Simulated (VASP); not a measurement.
Wanted: the native input for a VASP 6.6.1 run.

```
Task                   : single point
Functional             : PBE
Dispersion             : D3(BJ)
Potentials or basis    : VASP PAW PBE potentials, release 64 (Mo_sv, Te)
Cutoff                 : 400 eV
k mesh                 : 9 × 9 × 1
Occupations            : gaussian, width 0.02 eV
Spin                   : no spin polarisation
Dipole correction      : yes
Further INCAR settings : ALGO = Normal; EDIFF = 1e-06; NBANDS = 20; NELMDL = -8
```

The structure of Te2Mo lies in POSCAR:

```
Te2Mo
1.0
    3.4350000000      0.0000000000      0.0000000000
   -1.7175000000      2.9747972620      0.0000000000
    0.0000000000      0.0000000000     32.0000000000
Mo Te
1 2
Direct
    0.0000000000      0.0000000000      0.5000000000
    0.3333333333      0.6666666667      0.5597187500
    0.3333333333      0.6666666667      0.4402812500
```

The input as run:

INCAR

```
PREC = Accurate
ENCUT = 400
EDIFF = 1E-6
ISMEAR = 0
SIGMA = 0.02
LREAL = F
LASPH = T
NELM = 120
ALGO = Normal
ISIF = 2
LWAVE = F
LCHARG = T
LDIPOL = T
IDIPOL = 3
DIPOL = 0.5 0.5 0.500
GGA = PE
IVDW = 12
LELF = T
LVHAR = T
LVACPOTAV = T
NBANDS = 20
GGA_COMPAT = F
NELMDL = -8
```

KPOINTS

```
regular mesh
0
Gamma
  9 9 1
```

Potentials or basis: VASP PAW PBE potentials, release 64 (Mo_sv, Te).

The run is started by

```sh
$ cat potpaw_PBE.64/Mo_sv/POTCAR potpaw_PBE.64/Te/POTCAR > POTCAR
$ mpirun -np 1 vasp_std > vasp.out
```

Results of the run:

```yaml
Largest_force: 0.831 eV/Å
Band_gap_on_the_k_mesh: 1.04 eV, indirect (least direct gap 1.40 eV)
Dispersion_energy_per_atom: -0.408 eV
Ionisation_potential_of_the_upper_face: 4.63 eV
```

Caveat: spin-orbit coupling is left out, which moves the levels of the heavy elements.

Run time: 48 s on 1 thread of Intel(R) Xeon(R) 6975P-C (Granite Rapids), on a shared host, peak memory 0.36 GiB.
